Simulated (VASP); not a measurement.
## O2: single point with LDA

The system is O2, in a box.

```
O
1.0
     9.00000    0.00000    0.00000
     0.00000    9.50000    0.00000
     0.00000    0.00000   10.00000
O
2
Direct
  0.50000 0.50000 0.44001
  0.50000 0.50000 0.55999
```

* Program: VASP 6.6.1
* Task: single point
* Functional: LDA
* Potentials or basis: VASP PAW LDA potentials, release 64 (O)
* Cutoff: 520 eV
* k mesh: 1 × 1 × 1
* Occupations: methfessel-paxton, width 0.05 eV
* Spin: collinear spin, ferromagnetic start
* Starting moments: [1.0, 1.0] μB
* Dipole correction: no
* Further INCAR settings: ALGO = Normal; EDIFF = 1e-07; NBANDS = 17

```
Largest force                                         : 1.795 eV/Å
Gap between the frontier levels                       : 1.97 eV
Net moment                                            : 2.00 μB per cell
Site moments                                          : O +0.80 μB
Valence electrons inside the program's atomic spheres : O 4.92
```

Forces on the atoms (eV/Å):
```
O    0.000  0.000 -1.795
O    0.000  0.000  1.795
```

Levels at points of the mesh, in eV from the valence-band top:
Spin up:
| k point | band 3 | band 4 | band 5 | band 6 | band 7 | band 8 | band 9 | band 10 | band 11 | band 12 |
| --- | --- | --- | --- | --- | --- | --- | --- | --- | --- | --- |
| (0.00, 0.00, 0.00) | -6.97 | -6.97 | -6.95 | 0.00 | 0.00 | 6.45 | 7.70 | 7.97 | 8.01 | 8.18 |
Spin down:
| k point | band 1 | band 2 | band 3 | band 4 | band 5 | band 6 | band 7 | band 8 | band 9 | band 10 |
| --- | --- | --- | --- | --- | --- | --- | --- | --- | --- | --- |
| (0.00, 0.00, 0.00) | -25.26 | -11.73 | -5.86 | -5.32 | -5.32 | 1.97 | 1.97 | 6.49 | 7.81 | 8.00 |

Run time: 39 s on 1 thread of Intel(R) Xeon(R) 6975P-C (Granite Rapids), with other jobs on the host, peak memory 0.64 GiB.

Caveat: the standard files for N, O and F lose accuracy on very short bonds.
